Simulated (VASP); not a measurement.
Input of a VASP 6.6.1 run:

The input INCAR:

```
ALGO = Normal
EDIFF = 1E-6
ENCUT = 600
GGA = RP
GGA_COMPAT = False
ISIF = 2
ISMEAR = -1
LASPH = True
LCHARG = True
LELF = True
LREAL = False
LVHAR = True
LWAVE = False
NBANDS = 44
NELM = 120
PREC = Accurate
SIGMA = 0.0706
```

Contents of KPOINTS:

```
k-points
0
Gamma
  3 4 5
```

The input POSCAR:

```
YSiO3
1.0
    6.4207850000      0.0000000000      0.0000000000
    0.0000000000      5.1544980000      0.0000000000
   -1.2675810000      0.0000000000      4.0134130000
Y O Si
2 6 2
Direct
    0.7755000000      0.2500000000      0.6209000000
    0.2245000000      0.7500000000      0.3791000000
    0.3760000000      0.2500000000      0.3110000000
    0.6240000000      0.7500000000      0.6890000000
    0.1790000000      0.0180000000      0.8450000000
    0.8210000000      0.5180000000      0.1550000000
    0.8210000000      0.9820000000      0.1550000000
    0.1790000000      0.4820000000      0.8450000000
    0.2150000000      0.2500000000      0.9990000000
    0.7850000000      0.7500000000      0.0010000000
```

Potentials or basis: VASP PAW PBE potentials, release 64 (Y_sv, O, Si).

Launch:

```console
$ cat potpaw_PBE.64/Y_sv/POTCAR potpaw_PBE.64/O/POTCAR potpaw_PBE.64/Si/POTCAR > POTCAR
$ mpirun -np 1 vasp_std > vasp.out
```

(1) What does it give for the largest force?

(2) What does it give for the pressure?

Results:

(1) 20.870 eV/Å.

(2) 60.3 GPa.

Caveat: the cell stands under pressure; the PAW data sets were made with another functional, which shifts forces and pressure a little.

Time and hardware: the RPBE single point behind this (10 atoms in its input) took 12 min (wall time) on one MPI rank of Intel Xeon 8259CL. The host was shared with other jobs.
